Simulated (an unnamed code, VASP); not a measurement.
PtSe2: VASP beside the unnamed code

```
Pt Se
1.0
     3.79004    0.00000    0.00000
    -1.89502    3.28227    0.00000
     0.00000    0.00000    5.13148
Pt Se
1 2
Direct
  0.00000 0.00000 0.00000
  0.33333 0.66667 0.25543
  0.66667 0.33333 0.74457
```

Alike in both runs: task single point; functional r2SCAN; k mesh 6 × 6 × 4; occupations gaussian, width 0.05 eV; non-collinear spin, spin-orbit coupling.

```csv
,VASP,unnamed code
version,VASP 6.6.1,unnamed code
potentials or method,"VASP PAW PBE potentials, release 64 (Pt, Se)","plane waves, PAW"
plane-wave cutoff (eV),520,500
valence electrons in the cell,22,50
```

The unnamed code gave:

```
pressure (GPa)                                                : -2.9
traceless stress, the component that is largest in VASP (GPa) : 1.42
rms of the force components (eV/Å)                            : 0.248
```

Problem. Which values does VASP return?

Solution. Pressure (GPa): -2.7; traceless stress, the component that is largest in VASP (GPa): 1.34; rms of the force components (eV/Å): 0.232.

VASP's potentials were made for PBE, not for r2SCAN. Atom by atom the forces differ by 0.016 eV/Å (rms over components). The functional is the same, so the differences come from potentials, cutoffs and numerics. VASP's potentials hold 22 valence electrons a cell and the unnamed code's 50, so a difference there can come from the potentials and not from the codes.

How long it took:

|  | VASP | unnamed code |
| --- | --- | --- |
| wall time | not given | 213 s |
| run on | 1 core | 4 threads |
| processor | Intel Xeon Platinum 8488C (Sapphire Rapids) | Arm Neoverse V1 |
| launch command | `mpirun -np 1 vasp_ncl > vasp.out` | `dft run input.yaml --threads 4 --pin off --max-ram 9216MiB --backend cpu --events-out ev --progress --plain --runs-dir out` |

Each run was timed once on a shared host, so it is rough. A time includes anything else that the run computed. The unnamed code was a development build. These times show the scale of the cost.
